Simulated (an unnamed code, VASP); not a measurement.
Mg2Sn: VASP beside the unnamed code

POSCAR

```
Mg2Sn
1.0
    0.0000000000      3.3799352821      3.3799352821
    3.3799352821      0.0000000000      3.3799352821
    3.3799352821      3.3799352821      0.0000000000
Sn Mg
1 2
Direct
    0.0000000000      0.0000000000      0.0000000000
    0.2500000000      0.2500000000      0.2500000000
    0.7500000000      0.7500000000      0.7500000000
```

The input INCAR.step1:

```
PREC = Accurate ; ENCUT = 660
ISMEAR = -1 ; SIGMA = 0.02
LREAL = F ; LASPH = T
NELM = 200 ; LNONCOLLINEAR = T
MAGMOM = 0 0 0 0 0 0 0 0 0 ; LSORBIT = T
GGA_COMPAT = F ; NBANDS = 31
GGA = PE ; ALGO = Normal
EDIFF = 1E-5 ; LWAVE = T
LCHARG = F
```

File INCAR.step2:

```
PREC = Accurate ; ENCUT = 660
EDIFF = 1E-6 ; ISMEAR = -1
SIGMA = 0.02 ; LREAL = F
LASPH = T ; NELM = 200
ALGO = Normal ; ISIF = 2
LWAVE = F ; LCHARG = T
LNONCOLLINEAR = T ; MAGMOM = 0 0 0 0 0 0 0 0 0
LORBIT = 11 ; LSORBIT = T
GGA_COMPAT = F ; LORBMOM = T
METAGGA = R2SCAN ; LMIXTAU = T
LVHAR = T ; NBANDS = 31
ISTART = 1
```

File KPOINTS:

```
regular mesh
0
Gamma
  6 6 6
```

Input for the unnamed code:

```yaml
crystal:
  lattice:
    - [0.0, 3.3799352821, 3.3799352821]
    - [3.3799352821, 0.0, 3.3799352821]
    - [3.3799352821, 3.3799352821, 0.0]
  atoms:
    - { symbol: Sn, position: [0.0, 0.0, 0.0] }
    - { symbol: Mg, position: [0.25, 0.25, 0.25] }
    - { symbol: Mg, position: [0.75, 0.75, 0.75] }
kpoints:
  mp_grid: { grid: [6, 6, 6] }
  band_path:
    path:
      - [0.0, 0.0, 0.0]
      - [0.5, 0.0, 0.5]
      - [0.625, 0.25, 0.625]
      - [0.375, 0.375, 0.75]
      - [0.5, 0.5, 0.5]
      - [0.5, 0.25, 0.75]
      - [0.0, 0.5, 0.5]
    npoints: 1
hamiltonian:
  xc: r2scan
scf:
  occupations: { method: fermi_dirac, width: 0.02 }
  n_extra_bands: 8
magnetization:
  noncollinear: true
  spin_orbit: true
output:
  forces: true
  stress: true
  eigenvalues: true
```

Alike in both runs: task single point; functional r2SCAN; k mesh 6 × 6 × 6; occupations fermi-dirac, width 0.02 eV; non-collinear spin, spin-orbit coupling.

|  | VASP | unnamed code |
| --- | --- | --- |
| version | VASP 6.6.1 | unnamed code |
| potentials or method | VASP PAW PBE potentials, release 64 (Sn_d, Mg) | plane waves, PAW |
| plane-wave cutoff (eV) | 660 | 500 |
| valence electrons in the cell | 18 | 34 |

```csv
,VASP,unnamed code,unnamed code less VASP
pressure (GPa),-0.2,0.0,+0.17
```

VASP's potentials were made for PBE, not for r2SCAN. The functional is the same, so the differences come from potentials, cutoffs and numerics. VASP's potentials hold 18 valence electrons a cell and the unnamed code's 34, so a difference there can come from the potentials and not from the codes.

How long it took:

- unnamed code: 16 s of wall time on 1 NVIDIA H100 GPU, with 2 threads of an AMD EPYC 7R13 (Zen 3).

Each run was timed once on a shared host, so it is rough. A run may also have computed things that aren't shown. The unnamed code was a development build. These times show the scale of the cost.
